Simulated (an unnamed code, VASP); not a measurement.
## One calculation of Al3N, two programs

```
CELL_PARAMETERS angstrom
2.85676 0.00000 0.00000
0.00000 2.85676 0.00000
0.00000 0.00000 21.17470
ATOMIC_POSITIONS crystal
Al 0.50000 0.50000 0.18890
Al 0.00000 0.00000 0.28736
Al 0.50000 0.50000 0.38606
N 0.50000 0.83333 0.44556
```

Alike in both runs: task single point; functional PBE; k mesh 9 × 9 × 1; occupations gaussian, width 0.1 eV; collinear spin.

```csv
,VASP,unnamed code
version,VASP 6.6.1,unnamed code
potentials or method,"VASP PAW PBE potentials, release 64 (Al, N)","scalar-relativistic, plane waves, PAW"
plane-wave cutoff (eV),520,420
valence electrons in the cell,14,14
```

The unnamed code gave:

* gap on the k mesh at the Fermi level (eV): none
* rms of the force components (eV/Å): 3.334
* net moment per atom (μB): 0.08
* size of the moment on the site where the two differ most (μB): 0.21
* work function, face that differs most (eV): 8.56

Estimate VASP's values.

gap on the k mesh at the Fermi level (eV): none; rms of the force components (eV/Å): 3.337; net moment per atom (μB): 0.08; size of the moment on the site where the two differ most (μB): 0.26; work function, face that differs most (eV): 8.55.

Site moments also hang on the region over which each program counts them. Atom by atom the forces differ by 0.003 eV/Å (rms over components). A gap of «none» marks a metal or a gap that the smearing closes.

Time and hardware:

- unnamed code: 33 s of wall time on 1 thread of an Arm Neoverse V1, started by `dft run input.yaml --threads 1 --pin off --max-ram 3072MiB --backend cpu --events-out ev --progress --plain --runs-dir out`.

Each run was timed once on a host shared with other jobs, which can slow it. A time includes anything else that the run computed. The unnamed code was a development build.
